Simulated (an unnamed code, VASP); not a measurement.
One calculation of NaF, two programs

```
Na F
1.0
     0.00000    2.64038    2.64038
     2.64038    0.00000    2.64038
     2.64038    2.64038    0.00000
Na F
1 1
Direct
  0.00000 0.00000 0.00000
  0.50000 0.50000 0.50000
```

Alike in both runs: task single point; functional PBEsol; k mesh 6 × 6 × 6; occupations gaussian, width 0.1 eV; no spin polarisation.

|  | VASP | unnamed code |
| --- | --- | --- |
| version | VASP 6.6.1 | unnamed code |
| potentials or method | VASP PAW PBE potentials, release 64 (Na_pv, F) | scalar-relativistic, plane waves, PAW |
| plane-wave cutoff (eV) | 600 | 420 |
| valence electrons in the cell | 14 | 16 |

|  | VASP | unnamed code | unnamed code less VASP |
| --- | --- | --- | --- |
| gap on the k mesh at the Fermi level (eV) | 4.57 | 4.58 | +0.010 |
| least direct gap on the mesh (eV) | 4.57 | 4.58 | +0.010 |
| pressure (GPa) | -8.0 | -7.8 | +0.17 |

VASP's potentials were made for PBE, not for PBEsol. VASP's potentials hold 14 valence electrons a cell and the unnamed code's 16, so a difference there can come from the potentials and not from the codes.
